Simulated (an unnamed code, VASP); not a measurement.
## Two plane-wave programs on CaO

```xyz
8
Lattice="3.3757 0.0000 0.0000 -1.6879 2.9235 0.0000 0.0000 0.0000 11.4305" Properties=species:S:1:pos:R:3 pbc="T T T"
Ca    0.0000    0.0000    0.0000
Ca    0.0000    1.9490    2.8576
Ca    0.0000    0.0000    5.7153
Ca    1.6879    0.9745    8.5729
O     1.6879    0.9745    1.4003
O     1.6879    0.9745    4.3150
O     0.0000    1.9490    7.1155
O     0.0000    1.9490   10.0303
```

Alike in both runs: functional PBE; k mesh 9 × 9 × 3; occupations gaussian, width 0.02 eV; no spin polarisation.

The unnamed code relaxed the structure, and its values are those at the end. VASP's run is a single point on that final structure, the one shown.

|  | VASP | unnamed code |
| --- | --- | --- |
| version | VASP 6.6.1 | unnamed code |
| potentials or method | VASP PAW PBE potentials, release 64 (Ca_sv, O) | scalar-relativistic, plane waves, PAW |
| plane-wave cutoff (eV) | 520 | 420 |
| valence electrons in the cell | 64 | 64 |

|  | VASP | unnamed code | unnamed code less VASP |
| --- | --- | --- | --- |
| gap on the k mesh at the Fermi level (eV) | 3.44 | 3.45 | +0.015 |
| least direct gap on the mesh (eV) | 3.79 | 3.80 | +0.014 |
| pressure (GPa) | 0.5 | 0.0 | -0.54 |

How long it took:

|  | unnamed code | VASP |
| --- | --- | --- |
| wall time | 43 s | not given |
| run on | 1 thread | 1 core |
| processor | Arm Neoverse V1 | Intel Xeon 6975P-C (Granite Rapids) |
| launch command | `dft run input.yaml --threads 1 --pin off --max-ram 2560MiB --backend cpu --events-out ev --progress --plain --runs-dir out` | `mpirun -np 1 vasp_std > vasp.out` |

Each time is that of a single run on a host shared with other jobs, which can slow it. The unnamed code's time covers its whole relaxation, of 7 steps. The unnamed code was a development build.
